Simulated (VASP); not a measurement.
# Pt (Fm-3m) in VASP: single point with PBE

Aim: the single point of Pt with PBE.

All numbers are computed with VASP 6.6.1; they aren't measurements. Logs are shortened: lines on timing, memory, paths and dates and some standing lists are left out, and cuts for length are marked.

## Step 1: The cell of the first run

Symmetry: Fm-3m, No. 225, cubic system. Conventional cell: a = 3.511 Å, b = 3.511 Å, c = 3.511 Å, α = 90.00°, β = 90.00°, γ = 90.00°. Within 3.3 Å of Pt (site symmetry m-3m) lie 12 Pt at 2.48 Å.

## Step 2: Single point, PBE

INCAR

```
PREC = Accurate ; ENCUT = 500
EDIFF = 1E-6 ; ISMEAR = 0
SIGMA = 0.1 ; LREAL = F
LASPH = T ; NELM = 120
ALGO = Normal ; ISIF = 2
LWAVE = F ; LCHARG = T
GGA = PE ; LELF = T
LVHAR = T ; NBANDS = 11
GGA_COMPAT = F
```

KPOINTS

```
Automatic mesh
0
Gamma
  20 20 20
```

POSCAR

```
Pt
1.0
    0.0000000000      1.7556557858      1.7556557858
    1.7556557858      0.0000000000      1.7556557858
    1.7556557858      1.7556557858      0.0000000000
Pt
1
Direct
    0.0000000000      0.0000000000      0.0000000000
```

Potentials or basis: VASP PAW PBE potentials, release 64 (Pt).

On the command line:

```console
> cat potpaw_PBE.64/Pt/POTCAR > POTCAR
> mpirun -np 1 vasp_std > vasp.out
```

OUTCAR:

```text
PREC = Accurate
   ENCUT = 500
   EDIFF = 1E-6
   ISMEAR = 0
   LREAL = F
   LASPH = T
   NELM = 120
   ISIF = 2
   GGA = PE

 ion  position               nearest neighbor table
   1  0.000  0.000  0.000-

  LATTYP: Found a face centered cubic cell.
 ALAT       =     3.5113115716

  Lattice vectors:

 A1 = (   0.0000000000,   1.7556557858,   1.7556557858)
 A2 = (   1.7556557858,   0.0000000000,   1.7556557858)
 A3 = (   1.7556557858,   1.7556557858,   0.0000000000)

Analysis of symmetry for initial positions (statically):
=====================================================================
 Subroutine PRICEL returns:
 Original cell was already a primitive cell.

 Routine SETGRP: Setting up the symmetry group for a
 face centered cubic supercell.

 Subroutine GETGRP returns: Found 48 space group operations
 (whereof 48 operations were pure point group operations)
 out of a pool of 48 trial point group operations.

The static configuration has the point symmetry O_h .

Analysis of symmetry for dynamics (positions and initial velocities):
=====================================================================
 Subroutine PRICEL returns:
 Original cell was already a primitive cell.

 Routine SETGRP: Setting up the symmetry group for a
 face centered cubic supercell.

 Subroutine GETGRP returns: Found 48 space group operations
 (whereof 48 operations were pure point group operations)
 out of a pool of 48 trial point group operations.

The dynamic configuration has the point symmetry O_h .

 Subroutine INISYM returns: Found 48 space group operations
 (whereof 48 operations are pure point group operations),
 and found     1 'primitive' translations

----------------------------------------------------------------------------------------

                                     Primitive cell

  volume of cell :      10.8230

  direct lattice vectors                    reciprocal lattice vectors
     0.000000000  1.755655786  1.755655786    -0.284793867  0.284793867  0.284793867
     1.755655786  0.000000000  1.755655786     0.284793867 -0.284793867  0.284793867
     1.755655786  1.755655786  0.000000000     0.284793867  0.284793867 -0.284793867

  length of vectors
     2.482872223  2.482872223  2.482872223     0.493277447  0.493277447  0.493277447

  position of ions in fractional coordinates (direct lattice)
     0.000000000  0.000000000  0.000000000

  ion indices of the primitive-cell ions
   primitive index   ion index
                 1           1

----------------------------------------------------------------------------------------

 KPOINTS: Automatic mesh

Automatic generation of k-mesh.
 Grid dimensions read from file:
 generate k-points for:   20   20   20

 Generating k-lattice:

  Cartesian coordinates                     Fractional coordinates (reciprocal lattice)
    -0.014239693  0.014239693  0.014239693     0.050000000  0.000000000  0.000000000
     0.014239693 -0.014239693  0.014239693     0.000000000  0.050000000  0.000000000
     0.014239693  0.014239693 -0.014239693     0.000000000  0.000000000  0.050000000

  Length of vectors
     0.024663872  0.024663872  0.024663872

  Shift w.r.t. Gamma in fractional coordinates (k-lattice)
     0.000000000  0.000000000  0.000000000

 Subroutine IBZKPT returns following result:
 ===========================================

 Found    256 irreducible k-points:

 Following reciprocal coordinates:
            Coordinates               Weight
  0.000000  0.000000  0.000000      1.000000
  0.050000  0.000000  0.000000      8.000000
  0.100000  0.000000  0.000000      8.000000
  0.150000  0.000000  0.000000      8.000000
  0.200000  0.000000  0.000000      8.000000
  0.250000  0.000000  0.000000      8.000000
[... 16 lines left out ...]
 -0.400000  0.050000  0.000000     24.000000
 -0.350000  0.050000  0.000000     24.000000
 [... further k-points ...]
   k-points           NKPTS =    256   k-points in BZ     NKDIM =    256   number of bands    NBANDS=     11
   number of dos      NEDOS =    301   number of ions     NIONS =      1
   total plane-waves  NPLWV =   5832
   dimension x,y,z NGX =    18 NGY =   18 NGZ =   18
   dimension x,y,z NGXF=    36 NGYF=   36 NGZF=   36
   ions per type =               1
   NGX,Y,Z   is equivalent  to a cutoff of  12.05, 12.05, 12.05 a.u.
   NGXF,Y,Z  is equivalent  to a cutoff of  24.10, 24.10, 24.10 a.u.
 SYSTEM =  unknown system
   PREC   = accura    normal or accurate (medium, high low for compatibility)
   ISTART =      0    job   : 0-new  1-cont  2-samecut
   ICHARG =      2    charge: 1-file 2-atom 10-const
   ISPIN  =      1    spin polarized calculation?
   LNONCOLLINEAR =      F non collinear calculations
   LSORBIT =      F    spin-orbit coupling
   LASPH  =      T    aspherical Exc in radial PAW
   ENCUT  =  500.0 eV  36.75 Ry    6.06 a.u.   4.53  4.53  4.53*2*pi/ulx,y,z
   NELM   =    120;   NELMIN=  2; NELMDL= -5     # of ELM steps
   EDIFF  = 0.1E-05   stopping-criterion for ELM
   LREAL  =      F    real-space projection
[... 7 lines left out ...]
   TEBEG  =    0.0;   TEEND  =   0.0 temperature during run
   PSTRESS=    0.0 pullay stress
   NELECT =      10.0000    total number of electrons
   NUPDOWN=      -1.0000    fix difference up-down
   EMIN   =  10.00;   EMAX   =-10.00  energy-range for DOS
   EFERMI =   0.00;   METHOD = LEGACY
   ISMEAR =     0;   SIGMA  =   0.10  broadening in eV -4-tet -1-fermi 0-gaus
   EFERMI_NEDOS =   21; number of points for ismear=-14 and -15
   IALGO  =     38    algorithm
   IMIX   =      4    mixing-type and parameters
     AMIX     =   0.40;   BMIX     =  1.00
     AMIX_MAG =   1.60;   BMIX_MAG =  1.00
  volume/ion in A,a.u.               =      10.82        73.04
  Fermi-wavevector in a.u.,A,eV,Ry     =   1.594503  3.013175 34.592013  2.542441
  Thomas-Fermi vector in A             =   2.692568
   LORBIT       =      0    0 simple, 1 ext, 2 COOP (PROOUT), +10 PAW based schemes
   GGA     = PE    functional components
   LHFCALC =     F    Hartree Fock is set to
   AEXX    =    0.0000 exact exchange contribution
   IVDW    =     0    specifies the selected vdW correction
   LEPSILON=     F    determine dielectric tensor
   LRPA    =     F    only Hartree local field effects (RPA)
 non-spin polarized calculation
 Gauss-broadening in eV      SIGMA  =   0.10
  energy-cutoff  :      500.00
  volume of cell :       10.82
 maximum number of plane-waves:       291
   NGX =  9   NGY =  9   NGZ =  9

 number of electron      10.0000000 magnetization

 Free energy of the ion-electron system (eV)
  ---------------------------------------------------
  ext. energy  EPLUGINS =         0.00000000
  ---------------------------------------------------
  free energy    TOTEN  =        -3.61552205 eV

  energy without entropy =       -3.61083847  energy(sigma->0) =       -3.61318026

 E-fermi :  18.9894     XC(G=0): -15.5512

 val. band max:       18.9886334748   @ k =   0.4500   0.4500   0.0000
 cond. band min:      18.9959342415   @ k =  -0.4000   0.3500   0.1000
 fundamental gap:      0.0073007667
 Fermi energy:        18.9894360579

 k-point     1 :       0.0000    0.0000    0.0000
  band No.  band energies     occupation
      1       4.4519      2.00000
      2      12.5101      2.00000
      3      12.5101      2.00000
      4      12.5101      2.00000
      5      16.1970      2.00000
      6      16.1970      2.00000
      7      31.7957      0.00000
      8      38.8034      0.00000
      9      38.8034      0.00000
     10      38.8034      0.00000
     11      45.4869      0.00000

 k-point     2 :       0.0500    0.0000    0.0000
  band No.  band energies     occupation
      1       4.5965      2.00000
      2      12.4253      2.00000
      3      12.5751      2.00000
      4      12.5751      2.00000
      5      16.1470      2.00000
      6      16.1470      2.00000
      7      32.0642      0.00000
      8      38.1946      0.00000
      9      39.0597      0.00000
     10      39.0597      0.00000
     11      46.2891      0.00000

 k-point     3 :       0.1000    0.0000    0.0000
  band No.  band energies     occupation
      1       5.0144      2.00000
      2      12.2063      2.00000
      3      12.7508      2.00000
      4      12.7508      2.00000
      5      16.0280      2.00000
      6      16.0280      2.00000
      7      32.8136      0.00000
      8      36.9109      0.00000
      9      39.8111      0.00000
     10      39.8111      0.00000
     11      48.0635      0.00000

 k-point     4 :       0.1500    0.0000    0.0000
  band No.  band energies     occupation
      1       5.6507      2.00000
      2      11.9529      2.00000
      3      12.9700      2.00000
      4      12.9700      2.00000
      5      15.9351      2.00000
      6      15.9351      2.00000
      7      33.7727      0.00000
      8      35.6738      0.00000
      9      41.0116      0.00000
     10      41.0116      0.00000
     11      48.9713      0.00000
[... 239 lines left out ...]
 k-point    22 :      -0.4500    0.0500    0.0000
  band No.  band energies     occupation
      1       7.4644      2.00000
      2      12.2394      2.00000
      3      12.4472      2.00000
      4      16.3158      2.00000
      5      18.8718      1.90376
      6      19.8145      0.00000
      7      28.1703      0.00000
      8      31.9468      0.00000
      9      39.6372      0.00000
     10      40.1668      0.00000
     11      50.1967      0.00000

 k-point    23 :      -0.4000    0.0500    0.0000
  band No.  band energies     occupation
      1       7.5250      2.00000
      2      12.3635      2.00000
      3      12.5344      2.00000
      4      15.4437      2.00000
      5      18.3085      2.00000
      6      19.3852      0.00000
      7      29.1260      0.00000
      8      32.6744      0.00000
      9      40.2150      0.00000
     10      41.3490      0.00000
     11      49.6670      0.00000

 k-point    24 :      -0.3500    0.0500    0.0000
  band No.  band energies     occupation
      1       7.5941      2.00000
      2      12.5584      2.00000
      3      12.7015      2.00000
      4      14.1800      2.00000
      5      17.5549      2.00000
      6      18.7065      1.99994
      7      30.2404      0.00000
      8      34.0865      0.00000
      9      41.4179      0.00000
     10      43.1367      0.00000
     11      47.3802      0.00000

 [... further k-points ...]

------------------------ aborting loop because EDIFF is reached ----------------------------------------

  FORCE on cell =-STRESS in cart. coord.  units (eV):
  Direction    XX          YY          ZZ          XY          YZ          ZX
  --------------------------------------------------------------------------------------
  -------------------------------------------------------------------------------------
  Total       16.3581546     16.3581546     16.3581546     -0.0000000      0.0000000      0.0000000
  in kB     2421.5686099   2421.5686099   2421.5686099     -0.0000000      0.0000000      0.0000000
  external PRESSURE =    2421.5686099 kB  Pullay stress =       0.0000000 kB

 VOLUME and BASIS-vectors are now :
 -----------------------------------------------------------------------------
  energy-cutoff  :      500.00
  volume of cell :       10.82
      direct lattice vectors                 reciprocal lattice vectors
     0.000000000  1.755655786  1.755655786    -0.284793867  0.284793867  0.284793867
     1.755655786  0.000000000  1.755655786     0.284793867 -0.284793867  0.284793867
     1.755655786  1.755655786  0.000000000     0.284793867  0.284793867 -0.284793867

 POSITION                                       TOTAL-FORCE (eV/Angst)
 -----------------------------------------------------------------------------------
      0.00000      0.00000      0.00000        -0.000000     -0.000000     -0.000000
 -----------------------------------------------------------------------------------
    total drift:                                0.000000     -0.000000     -0.000000

  FREE ENERGIE OF THE ION-ELECTRON SYSTEM (eV)
  ---------------------------------------------------
  free  energy   TOTEN  =        -3.6155220545 eV

  energy  without entropy=       -3.6108384712  energy(sigma->0) =       -3.61318026
```

Wall time 22 s (1 thread of Intel Xeon 8481C, shared host); peak memory 0.14 GiB.

Results:

- Free energy: -3.6155 eV
- Pressure: 242.2 GPa
- Band gap on the k mesh: zero (bands 5 and 6 overlap by 4.01 eV)

Levels at points of the mesh, in eV from the Fermi level:
```
           k point  band 1  band 2  band 3  band 4  band 5  band 6  band 7  band 8  band 9  band 10
(0.00, 0.00, 0.00)  -14.54   -6.48   -6.48   -6.48   -2.79   -2.79   12.81   19.81   19.81    19.81
(0.50, 0.00, 0.00)  -11.66   -6.66   -6.66   -1.86    0.12    0.12    9.04   12.55   20.78    20.78
(0.50, 0.50, 0.00)  -11.79  -11.11    0.08    0.95    0.95    1.28   12.30   12.30   13.34    24.46
```

Caveat: the cell stands under pressure; spin-orbit coupling is left out, which moves the levels of the heavy elements.
